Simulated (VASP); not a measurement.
Here is a VASP 6.6.1 calculation.

Contents of INCAR:

```
SYSTEM = TaF4
PREC = Accurate
ENCUT = 700
EDIFF = 1E-6
ISMEAR = 0
SIGMA = 0.15
LREAL = .FALSE.
LASPH = .TRUE.
NELM = 120
ALGO = Normal
ISIF = 2
LWAVE = .FALSE.
LCHARG = .FALSE.
GGA = PE
NBANDS = 28
GGA_COMPAT = .FALSE.
```

Contents of KPOINTS:

```
regular mesh
0
G
  3 3 3
  0 0 0
```

The input POSCAR:

```
TaF4
1.0
   -2.4733125759      2.4733125759      2.4733125759
    2.4733125759     -2.4733125759      2.4733125759
    2.4733125759      2.4733125759     -2.4733125759
Ta F
1 4
Direct
    0.0000000000      0.0000000000      0.0000000000
    0.4610425894      0.4610425894      0.4610425894
    0.5389574106      0.0000000000      0.0000000000
    0.0000000000      0.0000000000      0.5389574106
    0.0000000000      0.5389574106      0.0000000000
```

Potentials or basis: VASP PAW PBE potentials, release 64 (Ta_sv_GW, F).

Command:

```bash
$ cat potpaw_PBE.64/Ta_sv_GW/POTCAR potpaw_PBE.64/F/POTCAR > POTCAR
$ mpirun -np 1 vasp_std > vasp.out
```

(1) Predict the pressure.

(2) Estimate the band gap on the k mesh.

(3) What does it give for the largest force?

Results:

(1) -0.6 GPa.

(2) zero (an odd number of electrons rules out a gap without spin polarisation).

(3) 0.075 eV/Å.

Caveat: the k points lie up to 0.60 Å⁻¹ apart, too coarse for converged energies and pressures of a metal; spin-orbit coupling is left out, which moves the levels of the heavy elements; an odd number of electrons without spin polarisation forces a metal; a magnetic or distorted state may lie lower.

Timing: the PBE single point behind this (5 atoms in its input) needed 16 s of wall time on one MPI rank of AMD EPYC 7R13 (Zen 3). The host was shared with other jobs.
